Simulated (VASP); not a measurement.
Crystal: MgO.

```
Mg O
1.0
     3.16322    0.00000    0.00000
    -1.58161    2.73943    0.00000
     0.00000    0.00000    5.13773
Mg O
2 2
Direct
  0.33333 0.66667 0.49861
  0.66667 0.33333 0.99861
  0.33333 0.66667 0.87639
  0.66667 0.33333 0.37639
```

| Quantity | Value |
| --- | --- |
| Program | VASP 6.6.1 |
| Task | relaxation of cell and atoms |
| Functional | PBE |
| Potentials or basis | VASP PAW PBE potentials, release 64 (Mg, O) |
| Cutoff | 600 eV |
| k mesh | 6 × 6 × 4 |
| Occupations | gaussian, width 0.1 eV |
| Spin | no spin polarisation |

At the start: pressure 12.6 GPa; volume 11.13 Å³/atom.

Question: Where does the relaxation end?

Answer: Over 10 steps the energy falls by 43.8 meV/atom and the volume is 12.13 Å³/atom (+9.0 %); space group P6_3mc (No. 186, to 0.1 Å) before and after.

Step by step:
| step | energy change (eV) | largest force (eV/Å) | pressure (GPa) | volume (Å³) |
| --- | --- | --- | --- | --- |
| 1 | 0.0000 | 0.0831 | 12.62 | 44.52 |
| 2 | -0.1420 | 0.1331 | -3.71 | 50.41 |
| 3 | -0.1605 | 0.1304 | -0.15 | 48.78 |
| 4 | -0.1605 | 0.1307 | -0.36 | 48.86 |
| 5 | -0.1653 | 0.0953 | -0.35 | 48.84 |
| 6 | -0.1735 | 0.0079 | -0.35 | 48.75 |
| 7 | -0.1746 | 0.0234 | -0.38 | 48.70 |
| 8 | -0.1747 | 0.0325 | -0.39 | 48.69 |
| 9 | -0.1745 | 0.0445 | 0.51 | 48.30 |
| 10 | -0.1751 | 0.0012 | 0.01 | 48.51 |

Final structure:
```
CELL_PARAMETERS angstrom
3.31066 0.00000 0.00000
-1.65533 2.86711 0.00000
0.00000 0.00000 5.11093
ATOMIC_POSITIONS crystal
Mg 0.33333 0.66667 0.49144
Mg 0.66667 0.33333 0.99144
O 0.33333 0.66667 0.88356
O 0.66667 0.33333 0.38356
```

Time and hardware: the PBE cell relaxation behind this (4 atoms in its input) took 98 s on one MPI rank of Intel Xeon Platinum 8259CL (Skylake/Cascade Lake). Command: `mpirun -np 1 vasp_std > vasp.out`. The host was shared with other jobs, which can slow a run.
